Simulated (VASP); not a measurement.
# SiC (P6_3mc) in VASP: notebook

The runs below take SiC through single point, with PBEsol, revPBE, r2SCAN.

Everything below comes from runs of VASP 6.6.1. Logs are shortened: lines on timing, memory, paths and dates and some standing lists are left out, and cuts for length are marked.

## (1) The cell of the first run

Symmetry: P6_3mc, No. 186, hexagonal system. The conventional cell has a = 3.115 Å, b = 3.115 Å, c = 15.270 Å, α = 90.00°, β = 90.00°, γ = 120.00°. Within 2.5 Å of Si (site symmetry 3m) lie 4 C at 1.91 Å. Within 2.5 Å of Si (site symmetry 3m) lie 4 C at 1.91 Å. Si (site symmetry 3m) has 4 C at 1.91 Å within 2.5 Å. C (site symmetry 3m) has 4 Si at 1.91 Å within 2.5 Å. C (site symmetry 3m) has 4 Si at 1.91 Å within 2.5 Å. Within 2.5 Å of C (site symmetry 3m) lie 4 Si at 1.91 Å.

## (2) Single point, PBEsol

INCAR reads:

```
PREC = Accurate
ENCUT = 520
EDIFF = 1E-6
ISMEAR = -1
SIGMA = 0.05
LREAL = F
LASPH = T
NELM = 80
ALGO = Normal
ISIF = 2
LWAVE = F
LCHARG = F
GGA = PS
NBANDS = 36
```

KPOINTS reads:

```
regular mesh
0
Gamma
  10 10 2
```

POSCAR reads:

```
SiC
1.0
    3.1154972861      0.0000000000      0.0000000000
   -1.5577486430      2.6980997952      0.0000000000
    0.0000000000      0.0000000000     15.2704665040
Si C
6 6
Direct
    0.6666666667      0.3333333333      0.4583000000
    0.3333333333      0.6666666667      0.9583000000
    0.6666666667      0.3333333333      0.7917000000
    0.3333333333      0.6666666667      0.2917000000
    0.0000000000      0.0000000000      0.6250000000
    0.0000000000      0.0000000000      0.1250000000
    0.6666666667      0.3333333333      0.3333000000
    0.3333333333      0.6666666667      0.8333000000
    0.6666666667      0.3333333333      0.6667000000
    0.3333333333      0.6666666667      0.1667000000
    0.0000000000      0.0000000000      0.5000000000
    0.0000000000      0.0000000000      0.0000000000
```

Potentials or basis: VASP PAW PBE potentials, release 64 (Si, C).

Started as:

```bash
$ cat potpaw_PBE.64/Si/POTCAR potpaw_PBE.64/C/POTCAR > POTCAR
$ mpirun -np 1 vasp_std > vasp.out
```

OUTCAR:

```text
PREC = Accurate
   ENCUT = 520
   EDIFF = 1E-6
   ISMEAR = -1
   LREAL = F
   LASPH = T
   NELM = 80
   ISIF = 2
   GGA = PS

 ion  position               nearest neighbor table
   1  0.667  0.333  0.458-  11 1.91  11 1.91  11 1.91   7 1.91   4 3.12   4 3.12   4 3.12   5 3.12
                             5 3.12   5 3.12
   2  0.333  0.667  0.958-  12 1.91  12 1.91  12 1.91   8 1.91   3 3.12   3 3.12   3 3.12   6 3.12
                             6 3.12   6 3.12
   3  0.667  0.333  0.792-   8 1.91   8 1.91   8 1.91   9 1.91   2 3.12   2 3.12   2 3.12   5 3.12
                             5 3.12   5 3.12
   4  0.333  0.667  0.292-   7 1.91   7 1.91   7 1.91  10 1.91   1 3.12   1 3.12   1 3.12   6 3.12
                             6 3.12   6 3.12
   5  0.000  0.000  0.625-   9 1.91   9 1.91   9 1.91  11 1.91   3 3.12   1 3.12   3 3.12   1 3.12
                             1 3.12   3 3.12
   6  0.000  0.000  0.125-  10 1.91  10 1.91  10 1.91  12 1.91   4 3.12   2 3.12   2 3.12   4 3.12
                             4 3.12   2 3.12
   7  0.667  0.333  0.333-   4 1.91   4 1.91   4 1.91   1 1.91
   8  0.333  0.667  0.833-   3 1.91   3 1.91   3 1.91   2 1.91
   9  0.667  0.333  0.667-   5 1.91   5 1.91   5 1.91   3 1.91
  10  0.333  0.667  0.167-   6 1.91   6 1.91   6 1.91   4 1.91
  11  0.000  0.000  0.500-   1 1.91   1 1.91   1 1.91   5 1.91
  12  0.000  0.000  0.000-   2 1.91   2 1.91   2 1.91   6 1.91

  LATTYP: Found a hexagonal cell.
 ALAT       =     3.1154972861
 C/A-ratio  =     4.9014539580

  Lattice vectors:

 A1 = (   3.1154972861,   0.0000000000,   0.0000000000)
 A2 = (  -1.5577486430,   2.6980997952,   0.0000000000)
 A3 = (   0.0000000000,   0.0000000000,  15.2704665040)

Analysis of symmetry for initial positions (statically):
=====================================================================
 Subroutine PRICEL returns:
 Original cell was already a primitive cell.

 Routine SETGRP: Setting up the symmetry group for a
 hexagonal supercell.

 Subroutine GETGRP returns: Found 12 space group operations
 (whereof  6 operations were pure point group operations)
 out of a pool of 24 trial point group operations.

The static configuration has the point symmetry C_3v.
 The point group associated with its full space group is C_6v.

Analysis of symmetry for dynamics (positions and initial velocities):
=====================================================================
 Subroutine PRICEL returns:
 Original cell was already a primitive cell.

 Routine SETGRP: Setting up the symmetry group for a
 hexagonal supercell.

 Subroutine GETGRP returns: Found 12 space group operations
 (whereof  6 operations were pure point group operations)
 out of a pool of 24 trial point group operations.

The dynamic configuration has the point symmetry C_3v.
 The point group associated with its full space group is C_6v.

 Subroutine INISYM returns: Found 12 space group operations
 (whereof  6 operations are pure point group operations),
 and found     1 'primitive' translations

----------------------------------------------------------------------------------------

                                     Primitive cell

  volume of cell :     128.3624

  direct lattice vectors                    reciprocal lattice vectors
     3.115497286  0.000000000  0.000000000     0.320976046  0.185315607  0.000000000
    -1.557748643  2.698099795  0.000000000     0.000000000  0.370631213  0.000000000
     0.000000000  0.000000000 15.270466504     0.000000000  0.000000000  0.065485884

  length of vectors
     3.115497286  3.115497286 15.270466504     0.370631213  0.370631213  0.065485884

  position of ions in fractional coordinates (direct lattice)
     0.666666667  0.333333333  0.458300000
     0.333333333  0.666666667  0.958300000
     0.666666667  0.333333333  0.791700000
     0.333333333  0.666666667  0.291700000
     0.000000000  0.000000000  0.625000000
     0.000000000  0.000000000  0.125000000
     0.666666667  0.333333333  0.333300000
     0.333333333  0.666666667  0.833300000
     0.666666667  0.333333333  0.666700000
     0.333333333  0.666666667  0.166700000
     0.000000000  0.000000000  0.500000000
     0.000000000  0.000000000  0.000000000

  ion indices of the primitive-cell ions
   primitive index   ion index
                 1           1
                 2           2
                 3           3
                 4           4
                 5           5
                 6           6
                 7           7
                 8           8
                 9           9
                10          10
                11          11
                12          12

----------------------------------------------------------------------------------------

 KPOINTS: regular mesh

Automatic generation of k-mesh.
 Grid dimensions read from file:
 generate k-points for:   10   10    2

 Generating k-lattice:

  Cartesian coordinates                     Fractional coordinates (reciprocal lattice)
     0.032097605  0.018531561  0.000000000     0.100000000  0.000000000  0.000000000
     0.000000000  0.037063121  0.000000000     0.000000000  0.100000000  0.000000000
     0.000000000  0.000000000  0.032742942     0.000000000  0.000000000  0.500000000

  Length of vectors
     0.037063121  0.037063121  0.032742942

  Shift w.r.t. Gamma in fractional coordinates (k-lattice)
     0.000000000  0.000000000  0.000000000

 Subroutine IBZKPT returns following result:
 ===========================================

 Found     28 irreducible k-points:

 Following reciprocal coordinates:
            Coordinates               Weight
  0.000000  0.000000  0.000000      1.000000
  0.100000  0.000000  0.000000      6.000000
  0.200000  0.000000  0.000000      6.000000
  0.300000  0.000000  0.000000      6.000000
  0.400000  0.000000  0.000000      6.000000
  0.500000  0.000000  0.000000      3.000000
[... 16 lines left out ...]
  0.300000  0.100000  0.500000     12.000000
  0.400000  0.100000  0.500000     12.000000
 [... further k-points ...]
   k-points           NKPTS =     28   k-points in BZ     NKDIM =     28   number of bands    NBANDS=     36
   number of dos      NEDOS =    301   number of ions     NIONS =     12
   total plane-waves  NPLWV =  69120
   dimension x,y,z NGX =    24 NGY =   24 NGZ =  120
   dimension x,y,z NGXF=    48 NGYF=   48 NGZF=  240
   ions per type =               6   6
   NGX,Y,Z   is equivalent  to a cutoff of  12.81, 12.81, 13.06 a.u.
   NGXF,Y,Z  is equivalent  to a cutoff of  25.61, 25.61, 26.13 a.u.
 SYSTEM =  unknown system
   PREC   = accura    normal or accurate (medium, high low for compatibility)
   ISTART =      0    job   : 0-new  1-cont  2-samecut
   ICHARG =      2    charge: 1-file 2-atom 10-const
   ISPIN  =      1    spin polarized calculation?
   LNONCOLLINEAR =      F non collinear calculations
   LSORBIT =      F    spin-orbit coupling
   LASPH  =      T    aspherical Exc in radial PAW
   ENCUT  =  520.0 eV  38.22 Ry    6.18 a.u.   5.79  5.79 28.39*2*pi/ulx,y,z
   NELM   =     80;   NELMIN=  2; NELMDL= -5     # of ELM steps
   EDIFF  = 0.1E-05   stopping-criterion for ELM
   LREAL  =      F    real-space projection
   EDIFFG = 0.1E-04   stopping-criterion for IOM
   NSW    =      0    number of steps for IOM
   IBRION =     -1    ionic relax: 0-MD 1-quasi-New 2-CG
   NFREE  =      0    steps in history (QN), initial steepest desc. (CG)
   ISIF   =      2    stress and relaxation
   ISYM   =      2    0-nonsym 1-usesym 2-fastsym
   POTIM  = 0.5000    time-step for ionic-motion
   TEBEG  =    0.0;   TEEND  =   0.0 temperature during run
   PSTRESS=    0.0 pullay stress
   NELECT =      48.0000    total number of electrons
   NUPDOWN=      -1.0000    fix difference up-down
   EMIN   =  10.00;   EMAX   =-10.00  energy-range for DOS
   EFERMI =   0.00;   METHOD = LEGACY
   ISMEAR =    -1;   SIGMA  =   0.05  broadening in eV -4-tet -1-fermi 0-gaus
   EFERMI_NEDOS =   21; number of points for ismear=-14 and -15
   IALGO  =     38    algorithm
   IMIX   =      4    mixing-type and parameters
     AMIX     =   0.40;   BMIX     =  1.00
     AMIX_MAG =   1.60;   BMIX_MAG =  1.00
  volume/ion in A,a.u.               =      10.70        72.19
  Fermi-wavevector in a.u.,A,eV,Ry     =   1.179440  2.228819 18.926789  1.391080
  Thomas-Fermi vector in A             =   2.315751
   LORBIT       =      0    0 simple, 1 ext, 2 COOP (PROOUT), +10 PAW based schemes
   GGA     = PS    functional components
   LHFCALC =     F    Hartree Fock is set to
   AEXX    =    0.0000 exact exchange contribution
   IVDW    =     0    specifies the selected vdW correction
   LEPSILON=     F    determine dielectric tensor
   LRPA    =     F    only Hartree local field effects (RPA)
 non-spin polarized calculation
  energy-cutoff  :      520.00
  volume of cell :      128.36
 maximum number of plane-waves:      3478
 NGX is ok and might be reduce to    24

 number of electron      48.0000002 magnetization

 Free energy of the ion-electron system (eV)
  ---------------------------------------------------
  ext. energy  EPLUGINS =         0.00000000
  ---------------------------------------------------
  free energy    TOTEN  =       -95.41426834 eV

  energy without entropy =      -95.41426834  energy(sigma->0) =      -95.41426834

 E-fermi :   8.6853     XC(G=0): -11.3601

 val. band max:        7.7343971041   @ k =   0.0000   0.0000   0.0000
 cond. band min:       9.6478128909   @ k =   0.5000   0.0000   0.0000
 fundamental gap:      1.9134157868
 Fermi energy:         8.6852756672

 k-point     1 :       0.0000    0.0000    0.0000
  band No.  band energies     occupation
      1      -7.4849      2.00000
      2      -6.9779      2.00000
      3      -6.9350      2.00000
      4      -5.4766      2.00000
      5      -5.4457      2.00000
      6      -3.9927      2.00000
[... 28 lines left out ...]
     35      14.8215      0.00000
     36      14.9154      0.00000
[... 866 lines left out ...]
      6      -2.7018      2.00000
[... 28 lines left out ...]
     35      14.9996      0.00000
     36      14.9996      0.00000

 [... further k-points ...]

------------------------ aborting loop because EDIFF is reached ----------------------------------------

  FORCE on cell =-STRESS in cart. coord.  units (eV):
  Direction    XX          YY          ZZ          XY          YZ          ZX
  --------------------------------------------------------------------------------------
  -------------------------------------------------------------------------------------
  Total       -5.6667304     -5.6667304     -5.0594982     -0.0000000      0.0000000      0.0000000
  in kB      -70.7302910    -70.7302910    -63.1510158     -0.0000000      0.0000000      0.0000000
  external PRESSURE =     -68.2038660 kB  Pullay stress =       0.0000000 kB

 VOLUME and BASIS-vectors are now :
 -----------------------------------------------------------------------------
  energy-cutoff  :      520.00
  volume of cell :      128.36
      direct lattice vectors                 reciprocal lattice vectors
     3.115497286  0.000000000  0.000000000     0.320976046  0.185315607  0.000000000
    -1.557748643  2.698099795  0.000000000     0.000000000  0.370631213  0.000000000
     0.000000000  0.000000000 15.270466504     0.000000000  0.000000000  0.065485884

 POSITION                                       TOTAL-FORCE (eV/Angst)
 -----------------------------------------------------------------------------------
      1.55775      0.89937      6.99845        -0.000000      0.000000      0.051365
     -0.00000      1.79873     14.63369         0.000000      0.000000      0.051365
      1.55775      0.89937     12.08963         0.000000     -0.000000      0.022728
     -0.00000      1.79873      4.45440        -0.000000      0.000000      0.022728
      0.00000      0.00000      9.54404         0.000000      0.000000      0.046085
      0.00000      0.00000      1.90881        -0.000000      0.000000      0.046085
      1.55775      0.89937      5.08965         0.000000      0.000000     -0.012606
     -0.00000      1.79873     12.72488        -0.000000      0.000000     -0.012606
      1.55775      0.89937     10.18082        -0.000000      0.000000      0.032371
     -0.00000      1.79873      2.54559         0.000000     -0.000000      0.032371
      0.00000      0.00000      7.63523        -0.000000      0.000000     -0.139942
      0.00000      0.00000      0.00000         0.000000     -0.000000     -0.139942
 -----------------------------------------------------------------------------------
    total drift:                               -0.000000     -0.000000     -0.000266

  FREE ENERGIE OF THE ION-ELECTRON SYSTEM (eV)
  ---------------------------------------------------
  free  energy   TOTEN  =       -95.4142683415 eV

  energy  without entropy=      -95.4142683410  energy(sigma->0) =      -95.41426834
```

Run time: 96 s. Hardware: 1 thread of Intel Xeon Platinum 8488C (Sapphire Rapids), shared host; peak memory 0.28 GiB.

What came out:

```
Free energy            : -95.4143 eV
Pressure               : -6.8 GPa
Largest force          : 0.140 eV/Å
Band gap on the k mesh : 1.91 eV (least direct gap 3.01 eV)
```

Forces in eV/Å, atoms in the order of the input:
```
Si   0.000  0.000  0.051
Si   0.000  0.000  0.051
Si   0.000  0.000  0.023
Si   0.000  0.000  0.023
Si   0.000  0.000  0.046
Si   0.000  0.000  0.046
C    0.000  0.000 -0.013
C    0.000  0.000 -0.013
C    0.000  0.000  0.032
C    0.000  0.000  0.032
C    0.000  0.000 -0.140
C    0.000  0.000 -0.140
```

Caveat: the cell stands under tension; the PAW data sets were made with another functional, which shifts forces and pressure a little. A k mesh can miss the band edges.

## (3) Single point, revPBE

This run uses another cell than the first one, of 10.91 Å³/atom.

INCAR reads:

```
SYSTEM = SiC
PREC     = Accurate       ! precision mode
ENCUT    = 520            ! plane-wave cutoff, eV
EDIFF    = 1E-6           ! SCF threshold, eV
ISMEAR   = -1             ! smearing method
SIGMA    = 0.05           ! smearing width, eV
LREAL    = .False.        ! projectors in reciprocal space
LASPH    = .True.         ! aspherical terms in the spheres
NELM     = 100            ! most SCF steps
ALGO     = Normal         ! electronic algorithm
ISIF     = 2              ! what is computed and relaxed
LWAVE    = .False.        ! write WAVECAR
LCHARG   = .True.         ! write CHGCAR
GGA      = RE             ! functional
LELF     = .True.         ! ELF
LVHAR    = .True.       
NBANDS   = 36             ! bands
```

KPOINTS reads:

```
Automatic mesh
0
Gamma
  10 10 2
  0 0 0
```

POSCAR: that of step 2 with these lines changed.

```diff
@@ -2,5 +2,5 @@
 1.0
-    3.1154972861      0.0000000000      0.0000000000
-   -1.5577486430      2.6980997952      0.0000000000
-    0.0000000000      0.0000000000     15.2704665040
+    3.1357283548      0.0000000000      0.0000000000
+   -1.5678641774      2.7156204146      0.0000000000
+    0.0000000000      0.0000000000     15.3696281560
 Si C
```

Potentials or basis: VASP PAW PBE potentials, release 64 (Si, C).

Started as:

```bash
$ cat potpaw_PBE.64/Si/POTCAR potpaw_PBE.64/C/POTCAR > POTCAR
$ mpirun -np 1 vasp_std > vasp.out
```

OUTCAR:

```text
SYSTEM = SiC
   PREC = Accurate
   ENCUT = 520
   EDIFF = 1E-6
   ISMEAR = -1
   LREAL = .False.
   LASPH = .True.
   NELM = 100
   ISIF = 2
   GGA = RE

 ion  position               nearest neighbor table
   1  0.667  0.333  0.458-  11 1.92  11 1.92  11 1.92   7 1.92   4 3.14   4 3.14   4 3.14   5 3.14
                             5 3.14   5 3.14
   2  0.333  0.667  0.958-  12 1.92  12 1.92  12 1.92   8 1.92   3 3.14   3 3.14   3 3.14   6 3.14
                             6 3.14   6 3.14
[... 1175 lines left out ...]

 VOLUME and BASIS-vectors are now :
 -----------------------------------------------------------------------------
  energy-cutoff  :      520.00
  volume of cell :      130.88
      direct lattice vectors                 reciprocal lattice vectors
     3.135728355  0.000000000  0.000000000     0.318905175  0.184119989  0.000000000
    -1.567864177  2.715620415  0.000000000     0.000000000  0.368239977  0.000000000
     0.000000000  0.000000000 15.369628156     0.000000000  0.000000000  0.065063383

 POSITION                                       TOTAL-FORCE (eV/Angst)
 -----------------------------------------------------------------------------------
      1.56786      0.90521      7.04390         0.000000     -0.000000      0.051567
     -0.00000      1.81041     14.72871        -0.000000     -0.000000      0.051567
      1.56786      0.90521     12.16813        -0.000000      0.000000      0.022761
     -0.00000      1.81041      4.48332         0.000000     -0.000000      0.022761
      0.00000      0.00000      9.60602         0.000000      0.000000      0.041978
      0.00000      0.00000      1.92120        -0.000000     -0.000000      0.041978
      1.56786      0.90521      5.12270         0.000000     -0.000000     -0.013731
     -0.00000      1.81041     12.80751        -0.000000     -0.000000     -0.013731
      1.56786      0.90521     10.24693         0.000000     -0.000000      0.032227
     -0.00000      1.81041      2.56212        -0.000000     -0.000000      0.032227
      0.00000      0.00000      7.68481         0.000000     -0.000000     -0.134800
      0.00000      0.00000      0.00000         0.000000      0.000000     -0.134800
 -----------------------------------------------------------------------------------
    total drift:                               -0.000000     -0.000000      0.000357

  FREE ENERGIE OF THE ION-ELECTRON SYSTEM (eV)
  ---------------------------------------------------
  free  energy   TOTEN  =       -86.6488773700 eV

  energy  without entropy=      -86.6488773698  energy(sigma->0) =      -86.64887737
```

OSZICAR:

```text
N       E                     dE             d eps       ncg     rms          rms(c)
DAV:   1     0.121526402608E+03    0.12153E+03   -0.21633E+04  2016   0.120E+03
DAV:   2    -0.844971202795E+02   -0.20602E+03   -0.19373E+03  2672   0.201E+02
DAV:   3    -0.963919587560E+02   -0.11895E+02   -0.11807E+02  2644   0.459E+01
DAV:   4    -0.965831257594E+02   -0.19117E+00   -0.19070E+00  2584   0.667E+00
DAV:   5    -0.965874939184E+02   -0.43682E-02   -0.43636E-02  2580   0.954E-01    0.212E+01
DAV:   6    -0.868184892868E+02    0.97690E+01   -0.29400E+01  2484   0.197E+01    0.977E+00
DAV:   7    -0.866707043160E+02    0.14778E+00   -0.28885E+00  2728   0.642E+00    0.410E+00
DAV:   8    -0.866470832192E+02    0.23621E-01   -0.18002E-01  2408   0.172E+00    0.126E+00
DAV:   9    -0.866474215893E+02   -0.33837E-03   -0.28002E-02  2536   0.797E-01    0.204E-01
DAV:  10    -0.866486545038E+02   -0.12329E-02   -0.27125E-03  2564   0.225E-01    0.100E-01
DAV:  11    -0.866488690145E+02   -0.21451E-03   -0.56323E-04  2352   0.120E-01    0.127E-02
DAV:  12    -0.866488736098E+02   -0.45953E-05   -0.19100E-05  2624   0.210E-02    0.664E-03
DAV:  13    -0.866488766180E+02   -0.30082E-05   -0.34924E-06  2288   0.931E-03    0.313E-03
DAV:  14    -0.866488773700E+02   -0.75196E-06   -0.12229E-07  1476   0.203E-03
   1 F= -.86648877E+02 E0= -.86648877E+02  d E =-.177665E-09
```

Run time: 1.7 min. Hardware: 1 thread of Intel Xeon Platinum 8488C (Sapphire Rapids), shared host; peak memory 0.27 GiB.

Results:

```
Free energy            : -86.6489 eV
Pressure               : -5.6 GPa
Largest force          : 0.135 eV/Å
Band gap on the k mesh : 2.04 eV (least direct gap 3.12 eV)
```

Forces on the atoms (eV/Å):
```
Si   0.000  0.000  0.052
Si   0.000  0.000  0.052
Si   0.000  0.000  0.023
Si   0.000  0.000  0.023
Si   0.000  0.000  0.042
Si   0.000  0.000  0.042
C    0.000  0.000 -0.014
C    0.000  0.000 -0.014
C    0.000  0.000  0.032
C    0.000  0.000  0.032
C    0.000  0.000 -0.135
C    0.000  0.000 -0.135
```

Caveat: the cell stands under tension; the PAW data sets were made with another functional, which shifts forces and pressure a little. A hybrid or GW would open this gap; revPBE tends to underestimate it.

(Continued in part 2 of 3.)
